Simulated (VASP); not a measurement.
Write the native input for VASP 6.6.1 that does the following.

| Property | Result |
| --- | --- |
| Task | relaxation of cell and atoms |
| Functional | PBE |
| Potentials or basis | VASP PAW PBE potentials, release 64 (Mg, Te) |
| Cutoff | 600 eV |
| k mesh | 3 × 3 × 3 |
| Occupations | gaussian, width 0.2 eV |
| Spin | no spin polarisation |
| Dipole correction | no |
| Further INCAR settings | ALGO = Normal; EDIFF = 1e-07; IBRION = 2; EDIFFG = -0.08; NSW = 36; ISIF = 3 |

The structure of Mg7Te lies in POSCAR:

```
Mg7Te
1.0
    6.6329435900      0.0000000000      0.0000000000
   -3.3164717900      5.7442976500      0.0000000000
    0.0000000000      0.0000000000      5.3734534500
Mg Te
7 1
Direct
    0.1665937900      0.3331875700      0.5000000000
    0.6668124300      0.8334062100      0.5000000000
    0.1665937900      0.8334062100      0.5000000000
    0.8321114600      0.1678885400      0.0000000000
    0.3357770800      0.1678885400      0.0000000000
    0.8321114600      0.6642229200      0.0000000000
    0.3333333300      0.6666666700      0.0000000000
    0.6666666700      0.3333333300      0.5000000000
```

The cell was generated, and may not be a known phase.

These files were run (other wordings do the same):

INCAR

```
PREC = Accurate
ENCUT = 600
EDIFF = 1E-7
ISMEAR = 0
SIGMA = 0.2
LREAL = False
LASPH = True
NELM = 120
ALGO = Normal
ISIF = 3
LWAVE = False
LCHARG = False
GGA = PE
IBRION = 2
NSW = 36
EDIFFG = -0.08
GGA_COMPAT = False
NELMIN = 4
```

KPOINTS

```
Automatic mesh
0
Gamma
  3 3 3
```

Potentials or basis: VASP PAW PBE potentials, release 64 (Mg, Te).

Run with:

```bash
$ cat potpaw_PBE.64/Mg/POTCAR potpaw_PBE.64/Te/POTCAR > POTCAR
$ mpirun -np 1 vasp_std > vasp.out
```

Results of the run:

```
Relaxed volume                        : 23.28 Å³/atom
Relaxed cell                          : a = 6.354 Å, b = 6.354 Å, c = 5.327 Å, α = 90.00°, β = 90.00°, γ = 120.00°
Space group after relaxing (to 0.1 Å) : P-6m2 (No. 187)
Energy gained by relaxing             : 29.8 meV/atom
Ionic steps                           : 6
Pressure after relaxing               : 0.1 GPa
Largest force after relaxing          : 0.010 eV/Å
Band gap on the k mesh                : zero (bands 10 and 11 overlap by 0.72 eV)
```

Caveat: the k points lie up to 0.39 Å⁻¹ apart in the final cell, too coarse for converged energies and pressures of a metal; semilocal functionals underestimate gaps, and a narrow one can read as zero; spin-orbit coupling is left out, which moves the levels of the heavy elements.

Wall time 3.1 min on 1 thread of Intel Xeon 8481C, with other jobs on the host, peak memory 0.39 GiB.
